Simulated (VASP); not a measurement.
Crystal: Rh.

```
CELL_PARAMETERS angstrom
2.73098 0.00000 0.00000
-1.36549 2.36510 0.00000
0.00000 0.00000 4.42849
ATOMIC_POSITIONS crystal
Rh 0.33333 0.66667 0.25000
Rh 0.66667 0.33333 0.75000
```

This isn't the form of Rh at room conditions, which is fcc.

```yaml
Program: VASP 6.6.1
Task: relaxation of cell and atoms
Functional: PBEsol
Potentials_or_basis: VASP PAW PBE potentials, release 64 (Rh_pv)
Cutoff: 600 eV
k_mesh: 11 × 11 × 6
Occupations: fermi-dirac, width 0.05 eV
Spin: no spin polarisation
```

At the start: pressure -13.8 GPa; volume 14.30 Å³/atom.

Task: How do energy, volume and symmetry change on relaxing?

Result: Over 9 steps the energy falls by 34.5 meV/atom and the volume is 13.55 Å³/atom (-5.3 %); space group P6_3/mmc (No. 194, to 0.1 Å) before and after.

Step by step:
| step | energy change (eV) | largest force (eV/Å) | pressure (GPa) | volume (Å³) |
| --- | --- | --- | --- | --- |
| 1 | 0.0000 | 0.0000 | -13.83 | 28.60 |
| 2 | 0.4144 | 0.0000 | 53.33 | 23.79 |
| 3 | -0.0688 | 0.0000 | -0.75 | 27.17 |
| 4 | -0.0689 | 0.0000 | -0.13 | 27.11 |
| 5 | -0.0689 | 0.0000 | 0.19 | 27.08 |
| 6 | -0.0689 | 0.0000 | -0.39 | 27.14 |
| 7 | -0.0690 | 0.0000 | -0.14 | 27.11 |
| 8 | -0.0690 | 0.0000 | 0.10 | 27.09 |
| 9 | -0.0690 | 0.0000 | 0.00 | 27.10 |

Final structure:
```yaml
crystal:
  lattice:
    - [2.68546, 0.00000, 0.00000]
    - [-1.34273, 2.32568, 0.00000]
    - [0.00000, 0.00000, 4.33912]
  atoms:
    - { symbol: Rh, position: [0.33333, 0.66667, 0.25000] }
    - { symbol: Rh, position: [0.66667, 0.33333, 0.75000] }
```

Caveat: the PAW data sets were made with another functional, which shifts forces and pressure a little.

The PBEsol cell relaxation behind this (2 atoms in its input) took 98 s on one MPI rank of Intel Xeon Platinum 8559C (Emerald Rapids). The command was `mpirun -np 1 vasp_std > vasp.out`. The host was shared with other jobs.
